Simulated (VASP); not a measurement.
Here is a VASP 6.6.1 calculation.

The input INCAR:

```
  ALGO = Normal
  EDIFF = 1E-6
  ENCUT = 520
  GGA = PE
  ISIF = 2
  ISMEAR = -1
  LASPH = T
  LCHARG = F
  LREAL = F
  LWAVE = F
  NBANDS = 26
  NELM = 100
  PREC = Accurate
  SIGMA = 0.05
```

Contents of KPOINTS:

```
k-points
0
Gamma
  10 10 4
```

The input POSCAR:

```
CaBC
1.0
    2.9667538568      0.0000000000      0.0000000000
   -1.4833769284      2.5692842067      0.0000000000
    0.0000000000      0.0000000000      8.2054140000
Ca C B
2 2 2
Direct
   -0.0134660000     -0.0209860000      0.4976200000
   -0.0093820000     -0.0076250000     -0.0074250000
    0.3315440000      0.6641170000      0.2442190000
    0.6678150000      0.3329220000      0.7502410000
    0.3339440000      0.6575560000      0.7469040000
    0.6704270000      0.3410900000      0.2516380000
```

Potentials or basis: VASP PAW PBE potentials, release 64 (Ca_sv, C, B).

Launch:

```bash
$ cat potpaw_PBE.64/Ca_sv/POTCAR potpaw_PBE.64/C/POTCAR potpaw_PBE.64/B/POTCAR > POTCAR
$ mpirun -np 1 vasp_std > vasp.out
```

Q: What does it give for the largest force?

A: 0.851 eV/Å.

Q: Predict the pressure.

A: 0.1 GPa.

Q: What does it give for the band gap on the k mesh?

A: Zero (band 17 reaches 7.94 eV, above the bottom of band 18 at 5.76 eV).

Stress tensor (GPa, compression positive):
```
-0.83  0.12  0.07
 0.12  0.38  0.07
 0.07  0.07  0.77
```

Caveat: the cell differs from its parent crystal (atoms moved at random).

Time and hardware: the PBE single point behind this (6 atoms in its input) took 5.7 min of wall time on one MPI rank of AMD EPYC 7R43 (Zen 3). The host was shared, so the time is rough.
